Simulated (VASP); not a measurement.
# AlN (Pmn2_1) in VASP: further runs

AlN is run at these levels: PBE; tasks: single point.

Everything below comes from runs of VASP 6.6.1. Logs are shortened: lines on timing, memory, paths and dates and some standing lists are left out, and cuts for length are marked.

## Step 1: The cell of the first run

The structure is orthorhombic, space group Pmn2_1 (No. 31). Conventional cell: a = 3.114 Å, b = 9.191 Å, c = 4.403 Å, α = 90.00°, β = 90.00°, γ = 90.00°. Within 2.5 Å of Al (site symmetry m) lie 4 N at 1.91 Å. Al (site symmetry m) has 4 N at 1.91 Å within 2.5 Å. Al (site symmetry m) has 4 N at 1.79 to 1.91 Å within 2.4 Å. N (site symmetry m) has 4 Al at 1.91 Å within 2.5 Å. N (site symmetry m) has 4 Al at 1.91 Å within 2.5 Å. N (site symmetry m) has 4 Al at 1.79 to 1.91 Å within 2.4 Å.

## Step 2: Single point, PBE (the distance across one plane changed)

File INCAR:

```
ALGO     = Normal         # electronic algorithm
EDIFF    = 1E-6           # SCF threshold, eV
ENCUT    = 520            # plane-wave cutoff, eV
GGA      = PE             # functional
ISIF     = 2              # what is computed and relaxed
ISMEAR   = 0              # smearing method
LASPH    = True           # aspherical terms in the spheres
LCHARG   = False          # write CHGCAR
LREAL    = False          # projectors in reciprocal space
LWAVE    = False          # write WAVECAR
NBANDS   = 36             # bands
NELM     = 80             # most SCF steps
PREC     = Accurate       # precision mode
SIGMA    = 0.05           # smearing width, eV
```

File KPOINTS:

```
k-points
0
Gamma
  5 7 3
```

File POSCAR:

```
AlN
1.0
    4.4031742006      0.0000000000      0.0000000000
    0.0000000000      2.2015871003     -2.2015871003
    0.0000000000      6.4986952837      6.4986952837
Al N
6 6
Direct
    0.0000000000      0.0000000000      0.2540633425
    0.5000000000      0.5000000000      0.4234501967
    0.0000000000      0.0000000000      0.5928370508
    0.5000000000      0.5000000000      0.7622239050
    0.0000000000      0.0000000000      0.9316107591
    0.5000000000      0.5000000000      0.0846764884
    0.7500000000      0.0000000000      0.4234501967
    0.2500000000      0.5000000000      0.5928370508
    0.7500000000      0.0000000000      0.7622239050
    0.2500000000      0.5000000000      0.9316107591
    0.7500000000      0.0000000000      0.0846764884
    0.2500000000      0.5000000000      0.2540633425
```

Potentials or basis: VASP PAW PBE potentials, release 64 (Al, N).

Command:

```bash
$ cat potpaw_PBE.64/Al/POTCAR potpaw_PBE.64/N/POTCAR > POTCAR
$ mpirun -np 1 vasp_std > vasp.out
```

OUTCAR:

```text
EDIFF = 1E-6
   ENCUT = 520
   GGA = PE
   ISIF = 2
   ISMEAR = 0
   LASPH = True
   LREAL = False
   NELM = 80
   PREC = Accurate

 ion  position               nearest neighbor table
   1  0.000  0.000  0.254-  11 1.91  12 1.91  12 1.91   7 1.91   5 2.96   6 3.11   6 3.11   6 3.11
                             6 3.11   3 3.11   2 3.11   2 3.11   2 3.11   2 3.11
   2  0.500  0.500  0.423-   8 1.91   7 1.91   7 1.91  12 1.91   3 3.11   3 3.11   3 3.11   3 3.11
                             4 3.11   6 3.11   1 3.11   1 3.11   1 3.11   1 3.11
   3  0.000  0.000  0.593-   7 1.91   8 1.91   8 1.91   9 1.91   2 3.11   2 3.11   2 3.11   2 3.11
                             5 3.11   1 3.11   4 3.11   4 3.11   4 3.11   4 3.11
   4  0.500  0.500  0.762-  10 1.91   9 1.91   9 1.91   8 1.91   6 2.96   5 3.11   5 3.11   5 3.11
                             5 3.11   2 3.11   3 3.11   3 3.11   3 3.11   3 3.11
   5  0.000  0.000  0.932-  11 1.79   9 1.91  10 1.91  10 1.91   1 2.96   6 3.04   6 3.04   6 3.04
                             6 3.04   4 3.11   4 3.11   4 3.11   4 3.11   3 3.11
   6  0.500  0.500  0.085-  10 1.79  12 1.91  11 1.91  11 1.91   4 2.96   5 3.04   5 3.04   5 3.04
                             5 3.04   1 3.11   1 3.11   1 3.11   1 3.11   2 3.11
   7  0.750  0.000  0.423-   3 1.91   2 1.91   2 1.91   1 1.91
   8  0.250  0.500  0.593-   2 1.91   3 1.91   3 1.91   4 1.91
   9  0.750  0.000  0.762-   5 1.91   4 1.91   4 1.91   3 1.91
  10  0.250  0.500  0.932-   6 1.79   4 1.91   5 1.91   5 1.91
  11  0.750  0.000  0.085-   5 1.79   1 1.91   6 1.91   6 1.91
  12  0.250  0.500  0.254-   6 1.91   1 1.91   1 1.91   2 1.91

  LATTYP: Found a simple orthorhombic cell.
 ALAT       =     3.1135143360
 B/A-ratio  =     1.4142135624
 C/A-ratio  =     2.9518229294

  Lattice vectors:

 A1 = (   0.0000000000,  -2.2015871003,   2.2015871003)
 A2 = (   4.4031742006,   0.0000000000,   0.0000000000)
 A3 = (   0.0000000000,   6.4986952837,   6.4986952837)

Analysis of symmetry for initial positions (statically):
=====================================================================
 Subroutine PRICEL returns:
 Original cell was already a primitive cell.

 Routine SETGRP: Setting up the symmetry group for a
 simple orthorhombic supercell.

 Subroutine GETGRP returns: Found  4 space group operations
 (whereof  2 operations were pure point group operations)
 out of a pool of  8 trial point group operations.

The static configuration has the point symmetry C_1h.
 The point group associated with its full space group is C_2v.

Analysis of symmetry for dynamics (positions and initial velocities):
=====================================================================
[... 145 lines left out ...]
   ISMEAR =     0;   SIGMA  =   0.05  broadening in eV -4-tet -1-fermi 0-gaus
   EFERMI_NEDOS =   21; number of points for ismear=-14 and -15
   IALGO  =     38    algorithm
   IMIX   =      4    mixing-type and parameters
     AMIX     =   0.40;   BMIX     =  1.00
     AMIX_MAG =   1.60;   BMIX_MAG =  1.00
  volume/ion in A,a.u.               =      10.50        70.86
  Fermi-wavevector in a.u.,A,eV,Ry     =   1.186777  2.242684 19.162998  1.408441
  Thomas-Fermi vector in A             =   2.322943
   LORBIT       =      0    0 simple, 1 ext, 2 COOP (PROOUT), +10 PAW based schemes
   GGA     = PE    functional components
   LHFCALC =     F    Hartree Fock is set to
   AEXX    =    0.0000 exact exchange contribution
   IVDW    =     0    specifies the selected vdW correction
   LEPSILON=     F    determine dielectric tensor
   LRPA    =     F    only Hartree local field effects (RPA)
 non-spin polarized calculation
 Gauss-broadening in eV      SIGMA  =   0.05
  energy-cutoff  :      520.00
  volume of cell :      126.00
 maximum number of plane-waves:      3414
 NGX is ok and might be reduce to    36

 number of electron      47.9999993 magnetization

 Free energy of the ion-electron system (eV)
  ---------------------------------------------------
  ext. energy  EPLUGINS =         0.00000000
  ---------------------------------------------------
  free energy    TOTEN  =       -88.84029691 eV

  energy without entropy =      -88.84029691  energy(sigma->0) =      -88.84029691

 E-fermi :   6.2393     XC(G=0): -10.8979

 val. band max:        5.9635243629   @ k =   0.0000   0.0000   0.0000
 cond. band min:       9.2235451624   @ k =   0.0000   0.0000   0.0000
 fundamental gap:      3.2600207994
 Fermi energy:         6.2393413012

 k-point     1 :       0.0000    0.0000    0.0000
  band No.  band energies     occupation
      1      -9.0813      2.00000
      2      -8.1009      2.00000
      3      -7.9336      2.00000
      4      -6.6038      2.00000
      5      -6.4627      2.00000
      6      -6.3588      2.00000
[... 925 lines left out ...]
     35      16.3737      0.00000
     36      16.6559      0.00000

------------------------ aborting loop because EDIFF is reached ----------------------------------------

  FORCE on cell =-STRESS in cart. coord.  units (eV):
  Direction    XX          YY          ZZ          XY          YZ          ZX
  --------------------------------------------------------------------------------------
  -------------------------------------------------------------------------------------
  Total        2.3754062      3.0439837      3.0439837      0.0000000      3.3137091      0.0000000
  in kB       30.2058151     38.7074888     38.7074888      0.0000000     42.1373337      0.0000000
  external PRESSURE =      35.8735975 kB  Pullay stress =       0.0000000 kB

 VOLUME and BASIS-vectors are now :
 -----------------------------------------------------------------------------
  energy-cutoff  :      520.00
  volume of cell :      126.00
      direct lattice vectors                 reciprocal lattice vectors
     4.403174201  0.000000000  0.000000000     0.227108889  0.000000000  0.000000000
     0.000000000  2.201587100 -2.201587100     0.000000000  0.227108889 -0.227108889
     0.000000000  6.498695284  6.498695284     0.000000000  0.076938520  0.076938520

 POSITION                                       TOTAL-FORCE (eV/Angst)
 -----------------------------------------------------------------------------------
      0.00000      1.65108      1.65108         0.035294      0.204979      0.204979
      2.20159      3.85267      1.65108        -0.025805      0.009007      0.009007
      0.00000      3.85267      3.85267        -0.025805     -0.009007     -0.009007
      2.20159      6.05425      3.85267         0.035294     -0.204979     -0.204979
      0.00000      6.05425      6.05425         0.712207     -1.109640     -1.109640
      2.20159      1.65108     -0.55051         0.712207      1.109640      1.109640
      3.30238      2.75187      2.75187         0.003682     -0.022631     -0.022631
      1.10079      4.95346      2.75187         0.003682      0.022631      0.022631
      3.30238      4.95346      4.95346         0.024243     -0.118958     -0.118958
      1.10079      7.15505      4.95346        -0.749622     -1.099548     -1.099548
      3.30238      0.55029      0.55029        -0.749622      1.099548      1.099548
      1.10079      2.75187      0.55029         0.024243      0.118958      0.118958
 -----------------------------------------------------------------------------------
    total drift:                                0.000481      0.000003      0.000003

  FREE ENERGIE OF THE ION-ELECTRON SYSTEM (eV)
  ---------------------------------------------------
  free  energy   TOTEN  =       -88.8402969133 eV

  energy  without entropy=      -88.8402969133  energy(sigma->0) =      -88.84029691
```

stdout:

```text
POSCAR found type information on POSCAR AlN
 POSCAR found :  2 types and      12 ions
 scaLAPACK will be used
 LDA part: xc-table for (Slater+PW92), standard interpolation
 POSCAR, INCAR and KPOINTS ok, starting setup
 FFT: planning ... GRIDC
 FFT: planning ... GRID_SOFT
 FFT: planning ... GRID
 WAVECAR not read
 entering main loop
```

Run time: 80 s. Hardware: 1 thread of Intel Xeon Platinum 8259CL at 2.50GHz (Skylake/Cascade Lake), shared host; peak memory 0.26 GiB.

What came out:

```yaml
Free_energy: -88.8403 eV
Pressure: 3.6 GPa
Largest_force: 1.726 eV/Å
Band_gap_on_the_k_mesh: 3.26 eV
```

Forces on the atoms (eV/Å):
```
Al   0.035  0.205  0.205
Al  -0.026  0.009  0.009
Al  -0.026 -0.009 -0.009
Al   0.035 -0.205 -0.205
Al   0.712 -1.110 -1.110
Al   0.712  1.110  1.110
N    0.004 -0.023 -0.023
N    0.004  0.023  0.023
N    0.024 -0.119 -0.119
N   -0.750 -1.100 -1.100
N   -0.750  1.100  1.100
N    0.024  0.119  0.119
```

Stress tensor (GPa, compression positive):
```
3.02 0.00 0.00
0.00 3.87 4.21
0.00 4.21 3.87
```

Caveat: the cell differs from its parent crystal (the distance across one plane changed); the cell stands under pressure; forces of over 1 eV/Å act on the atoms, so gaps and moduli don't describe the material at rest.

## Step 3: Single point, PBE (the distance across one plane changed)

File INCAR:

```
  PREC = Accurate
  ENCUT = 520
  EDIFF = 1E-7
  ISMEAR = 0
  SIGMA = 0.05
  LREAL = F
  LASPH = T
  NELM = 60
  ALGO = Normal
  ISIF = 2
  LWAVE = F
  LCHARG = F
  GGA = PE
  NBANDS = 36
```

File KPOINTS:

```
Automatic mesh
0
Gamma
  5 7 3
```

File POSCAR:

```
AlN
1.0
    4.4031742006      0.0000000000      0.0000000000
    0.0000000000      2.2015871003     -2.2015871003
    0.0000000000      6.7815379962      6.7815379962
Al N
6 6
Direct
    0.0000000000      0.0000000000      0.2434669314
    0.5000000000      0.5000000000      0.4057890404
    0.0000000000      0.0000000000      0.5681111495
    0.5000000000      0.5000000000      0.7304332585
    0.0000000000      0.0000000000      0.8927553676
    0.5000000000      0.5000000000      0.0811448223
    0.7500000000      0.0000000000      0.4057890404
    0.2500000000      0.5000000000      0.5681111495
    0.7500000000      0.0000000000      0.7304332585
    0.2500000000      0.5000000000      0.8927553676
    0.7500000000      0.0000000000      0.0811448223
    0.2500000000      0.5000000000      0.2434669314
```

Potentials or basis: VASP PAW PBE potentials, release 64 (Al, N).

Command:

```bash
$ cat potpaw_PBE.64/Al/POTCAR potpaw_PBE.64/N/POTCAR > POTCAR
$ mpirun -np 1 vasp_std > vasp.out
```

OUTCAR:

```text
PREC = Accurate
   ENCUT = 520
   EDIFF = 1E-7
   ISMEAR = 0
   LREAL = F
   LASPH = T
   NELM = 60
   ISIF = 2
   GGA = PE

 ion  position               nearest neighbor table
   1  0.000  0.000  0.243-   7 1.91  12 1.91  12 1.91  11 1.91   2 3.11   2 3.11   2 3.11   2 3.11
                             3 3.11   6 3.11   6 3.11   6 3.11   6 3.11   5 3.36
   2  0.500  0.500  0.406-  12 1.91   7 1.91   7 1.91   8 1.91   1 3.11   1 3.11   1 3.11   1 3.11
                             4 3.11   6 3.11   3 3.11   3 3.11   3 3.11   3 3.11
   3  0.000  0.000  0.568-   9 1.91   8 1.91   8 1.91   7 1.91   4 3.11   4 3.11   4 3.11   4 3.11
                             1 3.11   5 3.11   2 3.11   2 3.11   2 3.11   2 3.11
   4  0.500  0.500  0.730-   8 1.91   9 1.91   9 1.91  10 1.91   3 3.11   3 3.11   3 3.11   3 3.11
                             2 3.11   5 3.11   5 3.11   5 3.11   5 3.11   6 3.36
   5  0.000  0.000  0.893-  10 1.91  10 1.91   9 1.91  11 2.12   3 3.11   4 3.11   4 3.11   4 3.11
                             4 3.11   6 3.25   6 3.25   6 3.25   6 3.25   1 3.36
   6  0.500  0.500  0.081-  11 1.91  11 1.91  12 1.91  10 2.12   2 3.11   1 3.11   1 3.11   1 3.11
                             1 3.11   5 3.25   5 3.25   5 3.25   5 3.25   4 3.36
   7  0.750  0.000  0.406-   1 1.91   2 1.91   2 1.91   3 1.91
   8  0.250  0.500  0.568-   4 1.91   3 1.91   3 1.91   2 1.91
   9  0.750  0.000  0.730-   3 1.91   4 1.91   4 1.91   5 1.91
  10  0.250  0.500  0.893-   5 1.91   5 1.91   4 1.91   6 2.12
  11  0.750  0.000  0.081-   6 1.91   6 1.91   1 1.91   5 2.12
  12  0.250  0.500  0.243-   2 1.91   1 1.91   1 1.91   6 1.91

  LATTYP: Found a simple orthorhombic cell.
 ALAT       =     3.1135143360
 B/A-ratio  =     1.4142135624
 C/A-ratio  =     3.0802951177

  Lattice vectors:

 A1 = (   0.0000000000,  -2.2015871003,   2.2015871003)
 A2 = (   4.4031742006,   0.0000000000,   0.0000000000)
 A3 = (   0.0000000000,   6.7815379962,   6.7815379962)

Analysis of symmetry for initial positions (statically):
=====================================================================
 Subroutine PRICEL returns:
 Original cell was already a primitive cell.

[... 177 lines left out ...]
 maximum number of plane-waves:      3560
 NGX is ok and might be reduce to    36

 number of electron      47.9999993 magnetization

 Free energy of the ion-electron system (eV)
  ---------------------------------------------------
  ext. energy  EPLUGINS =         0.00000000
  ---------------------------------------------------
  free energy    TOTEN  =       -88.66355625 eV

  energy without entropy =      -88.66355625  energy(sigma->0) =      -88.66355625

 E-fermi :   5.8044     XC(G=0): -10.7114

 val. band max:        5.5914406351   @ k =   0.0000   0.0000   0.3333
 cond. band min:       8.7313393476   @ k =   0.0000   0.0000   0.0000
 fundamental gap:      3.1398987125
 Fermi energy:         5.8043615393

 k-point     1 :       0.0000    0.0000    0.0000
  band No.  band energies     occupation
      1      -9.2670      2.00000
      2      -8.4469      2.00000
      3      -8.1329      2.00000
      4      -6.9105      2.00000
      5      -6.8889      2.00000
      6      -6.6240      2.00000
[... 925 lines left out ...]
     35      15.7585      0.00000
     36      16.0322      0.00000

------------------------ aborting loop because EDIFF is reached ----------------------------------------

  FORCE on cell =-STRESS in cart. coord.  units (eV):
  Direction    XX          YY          ZZ          XY          YZ          ZX
  --------------------------------------------------------------------------------------
  -------------------------------------------------------------------------------------
  Total       -2.2585181     -3.6561034     -3.6561034      0.0000000     -3.2882398      0.0000000
  in kB      -27.5216344    -44.5521961    -44.5521961      0.0000000    -40.0695194      0.0000000
  external PRESSURE =     -38.8753422 kB  Pullay stress =       0.0000000 kB

 VOLUME and BASIS-vectors are now :
 -----------------------------------------------------------------------------
  energy-cutoff  :      520.00
  volume of cell :      131.48
      direct lattice vectors                 reciprocal lattice vectors
     4.403174201  0.000000000  0.000000000     0.227108889  0.000000000  0.000000000
     0.000000000  2.201587100 -2.201587100     0.000000000  0.227108889 -0.227108889
     0.000000000  6.781537996  6.781537996     0.000000000  0.073729588  0.073729588

 POSITION                                       TOTAL-FORCE (eV/Angst)
 -----------------------------------------------------------------------------------
      0.00000      1.65108      1.65108        -0.058278     -0.223321     -0.223321
      2.20159      3.85267      1.65108         0.039577     -0.010314     -0.010314
      0.00000      3.85267      3.85267         0.039577      0.010314      0.010314
      2.20159      6.05425      3.85267        -0.058278      0.223321      0.223321
      0.00000      6.05425      6.05425        -0.082479      0.805028      0.805028
      2.20159      1.65108     -0.55051        -0.082479     -0.805028     -0.805028
      3.30238      2.75187      2.75187        -0.006382      0.033789      0.033789
      1.10079      4.95346      2.75187        -0.006382     -0.033789     -0.033789
      3.30238      4.95346      4.95346        -0.052426      0.126768      0.126768
      1.10079      7.15505      4.95346         0.159989      0.841235      0.841235
      3.30238      0.55029      0.55029         0.159989     -0.841235     -0.841235
      1.10079      2.75187      0.55029        -0.052426     -0.126768     -0.126768
 -----------------------------------------------------------------------------------
    total drift:                                0.001320      0.000010      0.000010

  FREE ENERGIE OF THE ION-ELECTRON SYSTEM (eV)
  ---------------------------------------------------
  free  energy   TOTEN  =       -88.6635562519 eV

  energy  without entropy=      -88.6635562519  energy(sigma->0) =      -88.66355625
```

Wall time 87 s (1 thread of Intel Xeon Platinum 8259CL at 2.50GHz (Skylake/Cascade Lake), shared host); peak memory 0.27 GiB.

What came out:

```
Free energy            : -88.6636 eV
Pressure               : -3.9 GPa
Largest force          : 1.200 eV/Å
Band gap on the k mesh : 3.14 eV
```

Forces in eV/Å, atoms in the order of the input:
```
Al  -0.058 -0.223 -0.223
Al   0.040 -0.010 -0.010
Al   0.040  0.010  0.010
Al  -0.058  0.223  0.223
Al  -0.082  0.805  0.805
Al  -0.082 -0.805 -0.805
N   -0.006  0.034  0.034
N   -0.006 -0.034 -0.034
N   -0.052  0.127  0.127
N    0.160  0.841  0.841
N    0.160 -0.841 -0.841
N   -0.052 -0.127 -0.127
```

Stress tensor (GPa, compression positive):
```
-2.75  0.00  0.00
 0.00 -4.46 -4.01
 0.00 -4.01 -4.46
```

Caveat: the cell differs from its parent crystal (the distance across one plane changed); the cell stands under tension; forces of over 1 eV/Å act on the atoms, so gaps and moduli don't describe the material at rest.
